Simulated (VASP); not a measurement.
A run of VASP 6.6.1 is set up as follows.

The input INCAR:

```
PREC = Accurate
ENCUT = 520
EDIFF = 1E-6
ISMEAR = 0
SIGMA = 0.05
LREAL = Auto
LASPH = True
NELM = 80
ALGO = Normal
ISIF = 2
LWAVE = False
LCHARG = False
GGA = PE
IVDW = 12
NBANDS = 40
```

Contents of KPOINTS:

```
regular mesh
0
Gamma
  3 3 3
```

Contents of POSCAR:

```
Li
1.0
    6.9800000000      0.0000000000      0.0000000000
    0.0000000000      6.9800000000      0.0000000000
    0.0000000000      0.0000000000      6.9800000000
Li
17
Direct
    0.0062521490     -0.0353975645      0.0202826648
    0.4515213467      0.0004220630      0.0330477077
   -0.0561240688      0.5561219198     -0.1020181948
   -0.0101236390     -0.0069128940      0.4762193410
    0.3341485673      0.2585300860      0.3652939828
    0.4797462751      0.4911452722     -0.0140123209
    0.5199204871     -0.0437265043      0.4740608883
    0.7298843840      0.2470256447      0.2319179083
   -0.0222008596      0.4872799427      0.5005159026
    0.2454512894      0.7051352436      0.2590904011
    0.2400386819      0.2240951289      0.7474017192
    0.5461694842      0.5185859599      0.5469249284
    0.7441200573      0.7110186246      0.2274936963
    0.7417780802      0.2214792264      0.7633779370
    0.2502534384      0.7541640401      0.7288027221
    0.7101673352      0.8119196275      0.7723349570
    0.0988468481      0.3283467049      0.1178381089
```

Potentials or basis: VASP PAW PBE potentials, release 64 (Li_sv).

Command:

```sh
$ cat potpaw_PBE.64/Li_sv/POTCAR > POTCAR
$ mpirun -np 1 vasp_std > vasp.out
```

Q: What does it give for the dispersion energy per atom?

A: -0.172 eV.

Q: What does it give for the largest force?

A: 0.017 eV/Å.

Q: Estimate the band gap on the k mesh.

A: Zero (an odd number of electrons rules out a gap without spin polarisation).

Forces on the atoms (eV/Å):
```
Li   0.004  0.006  0.004
Li  -0.001  0.003  0.000
Li  -0.001  0.002 -0.006
Li  -0.003 -0.002  0.005
Li  -0.003 -0.011  0.005
Li   0.000  0.000  0.001
Li   0.003  0.003 -0.003
Li  -0.001 -0.005  0.001
Li   0.002  0.007  0.000
Li   0.002 -0.006  0.002
Li   0.001 -0.004  0.000
Li  -0.002 -0.005 -0.002
Li   0.001 -0.006 -0.004
Li   0.000 -0.003  0.001
Li   0.004  0.006  0.000
Li   0.001  0.002  0.004
Li  -0.008  0.013 -0.008
```

Run time: the PBE+D3(BJ) single point behind this (17 atoms in its input) took 11 min of wall time on one MPI rank of AMD EPYC 7571. The host was shared with other jobs.
